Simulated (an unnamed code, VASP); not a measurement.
**Two plane-wave programs on Mg2C**

File INCAR:

```
  PREC = Accurate
  ENCUT = 520
  EDIFF = 1E-6
  ISMEAR = 0
  SIGMA = 0.1
  LREAL = False
  LASPH = True
  NELM = 150
  ALGO = Normal
  ISIF = 2
  LWAVE = False
  LCHARG = False
  ISPIN = 2
  MAGMOM = 0 0 0 0 1 1
  LORBIT = 11
  GGA = PE
  NBANDS = 21
```

KPOINTS

```
Automatic mesh
0
Gamma
  4 4 4
```

The input POSCAR:

```
Mg2C
1.0
    0.0000000000      3.5639017014      3.5639017014
    3.5639017014      0.0000000000      3.5639017014
    3.5639017014      3.5639017014      0.0000000000
Mg C
4 2
Direct
    0.6250000000      0.6250000000      0.6250000000
    0.1250000000      0.6250000000      0.6250000000
    0.6250000000      0.6250000000      0.1250000000
    0.6250000000      0.1250000000      0.6250000000
    0.0000000000      0.0000000000      0.0000000000
    0.2500000000      0.2500000000      0.2500000000
```

Input for the unnamed code:

```yaml
crystal:
  lattice:
    - [0.0, 3.5639017014, 3.5639017014]
    - [3.5639017014, 0.0, 3.5639017014]
    - [3.5639017014, 3.5639017014, 0.0]
  atoms:
    - { symbol: Mg, position: [0.625, 0.625, 0.625] }
    - { symbol: Mg, position: [0.125, 0.625, 0.625] }
    - { symbol: Mg, position: [0.625, 0.625, 0.125] }
    - { symbol: Mg, position: [0.625, 0.125, 0.625] }
    - { symbol: C, position: [0.0, 0.0, 0.0], spin: 1.0 }
    - { symbol: C, position: [0.25, 0.25, 0.25], spin: 1.0 }
basis:
  ecutwfc: 420
kpoints:
  mp_grid: { grid: [4, 4, 4] }
hamiltonian:
  xc: pbe
scf:
  occupations: { method: gaussian, width: 0.1 }
  lower_state_search: "off"
output:
  forces: true
  stress: true
  eigenvalues: true
  populations: true
magnetization:
  spin_polarized: true
```

Alike in both runs: task single point; functional PBE; k mesh 4 × 4 × 4; occupations gaussian, width 0.1 eV; collinear spin.

```csv
,VASP,unnamed code
version,VASP 6.6.1,unnamed code
potentials or method,"VASP PAW PBE potentials, release 64 (Mg, C)","scalar-relativistic, plane waves, PAW"
plane-wave cutoff (eV),520,420
valence electrons in the cell,16,48
```

```tsv
	VASP	unnamed code	unnamed code less VASP
gap on the k mesh at the Fermi level (eV)	none	none	-
pressure (GPa)	9.8	9.7	-0.12
net moment per atom (μB)	0.07	0.07	0.000
size of the moment on the site where the two differ most (μB)	0.10	0.18	+0.080
```

Site moments also hang on the region over which each program counts them. A gap of «none» marks a metal or a gap that the smearing closes. VASP's potentials hold 16 valence electrons a cell and the unnamed code's 48, so a difference there can come from the potentials and not from the codes.

The k mesh is coarse, so the values compare programs but aren't converged.

Run times:

|  | unnamed code | VASP |
| --- | --- | --- |
| wall time | 6.6 s | not given |
| run on | 1 thread | 1 core |
| processor | Arm Neoverse V1 | Intel Xeon Platinum 8259CL (Skylake/Cascade Lake) |
| launch command | `dft run input.yaml --threads 1 --pin off --max-ram 2560MiB --backend cpu --events-out ev --progress --plain --runs-dir out` | `mpirun -np 1 vasp_std > vasp.out` |

Each run was timed once on a shared host, so it is rough. A time includes anything else that the run computed. The unnamed code was a development build. These times show the scale of the cost.
